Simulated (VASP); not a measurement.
Be3Cd2O3:

```
Be Cd O
1.0
     2.77798    0.00000    0.00000
    -1.38899    2.40580    0.00000
     0.00000    0.00000   18.05028
Be Cd O
3 2 3
Cartesian
  0.0000 0.0000 6.0679
  0.0000 1.6039 3.3603
  0.0000 0.0000 0.6483
  0.0000 0.0000 10.8172
  1.3890 0.8019 14.0996
  0.0000 0.0000 3.3599
  0.0000 1.6039 0.6242
  0.0000 1.6039 6.0924
```

- Program: VASP 6.6.1
- Task: relaxation of shape and atoms at fixed volume
- Functional: PBE
- Potentials or basis: VASP PAW PBE potentials, release 64 (Be, Cd, O)
- Cutoff: 600 eV
- k mesh: 12 × 12 × 2
- Occupations: gaussian, width 0.1 eV
- Spin: no spin polarisation

At the start: pressure -2.5 GPa; volume 15.08 Å³/atom.

Task: How do energy, volume and symmetry change on relaxing?

Result: Over 12 steps the energy falls by 2.6 meV/atom; space group P3m1 (No. 156, to 0.1 Å) before and after.

Step by step:
```tsv
step	energy change (eV)	largest force (eV/Å)	pressure (GPa)	volume (Å³)
1	0.0000	0.0306	-2.52	120.63
2	-0.0145	0.0338	-1.50	120.63
3	-0.0187	0.0459	-0.60	120.63
4	-0.0187	0.0465	-0.55	120.63
5	-0.0190	0.0435	-0.54	120.63
6	-0.0193	0.0435	-0.51	120.63
7	-0.0195	0.0385	-0.50	120.63
8	-0.0200	0.0279	-0.47	120.63
9	-0.0206	0.0219	-0.42	120.63
10	-0.0207	0.0352	-0.39	120.63
11	-0.0208	0.0123	-0.35	120.63
12	-0.0208	0.0091	-0.35	120.63
```

Final structure:
```yaml
crystal:
  lattice:
    - [2.75393, 0.00000, 0.00000]
    - [-1.37697, 2.38498, 0.00000]
    - [0.00000, 0.00000, 18.36683]
  atoms:
    - { symbol: Be, position: [0.00000, 0.00000, 0.33580] }
    - { symbol: Be, position: [0.33333, 0.66667, 0.18617] }
    - { symbol: Be, position: [0.00000, 0.00000, 0.03626] }
    - { symbol: Cd, position: [0.00000, 0.00000, 0.60165] }
    - { symbol: Cd, position: [0.66667, 0.33333, 0.77879] }
    - { symbol: O, position: [0.00000, 0.00000, 0.18616] }
    - { symbol: O, position: [0.33333, 0.66667, 0.03514] }
    - { symbol: O, position: [0.33333, 0.66667, 0.33694] }
```

The PBE cell relaxation behind this (8 atoms in its input) needed 25 min of wall time on one MPI rank of virtual AMD Turin. Launch command: `mpirun -np 1 vasp_std > vasp.out`. The host was shared with other jobs, which can slow a run.
